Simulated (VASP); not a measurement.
A run of VASP 6.6.1:

INCAR

```
SYSTEM = Pt
PREC = Accurate
ENCUT = 520
EDIFF = 1E-6
ISMEAR = 0
SIGMA = 0.1
LREAL = .FALSE.
LASPH = .TRUE.
NELM = 80
ALGO = Fast
ISIF = 2
LWAVE = .FALSE.
LCHARG = .TRUE.
GGA = PE
LELF = .TRUE.
LVHAR = .TRUE.
NBANDS = 17
```

File KPOINTS:

```
regular mesh
0
G
  18 18 14
  0 0 0
```

Contents of POSCAR:

```
Pt
1.0
    1.9255034023      1.9255034023      0.0000000000
   -1.9255034023      1.9255034023      0.0000000000
    0.0000000000      0.0000000000      3.8510068045
Pt
2
Direct
    0.0000000000      0.0000000000      0.0000000000
    0.5000000000      0.5000000000      0.5000000000
```

Potentials or basis: VASP PAW PBE potentials, release 64 (Pt).

Run with:

```sh
$ cat potpaw_PBE.64/Pt/POTCAR > POTCAR
$ mpirun -np 1 vasp_std > vasp.out
```

Hardware: 1 thread of Intel(R) Xeon(R) Platinum 8124M CPU @ 3.00GHz (Skylake/Cascade Lake), on a shared host.

Q: Estimate the wall time of this run.

A: Run time: 2.1 min on 1 thread of Intel(R) Xeon(R) Platinum 8124M CPU @ 3.00GHz (Skylake/Cascade Lake), on a shared host, peak memory 0.28 GiB. Counts: scf iterations 13, k points 440.
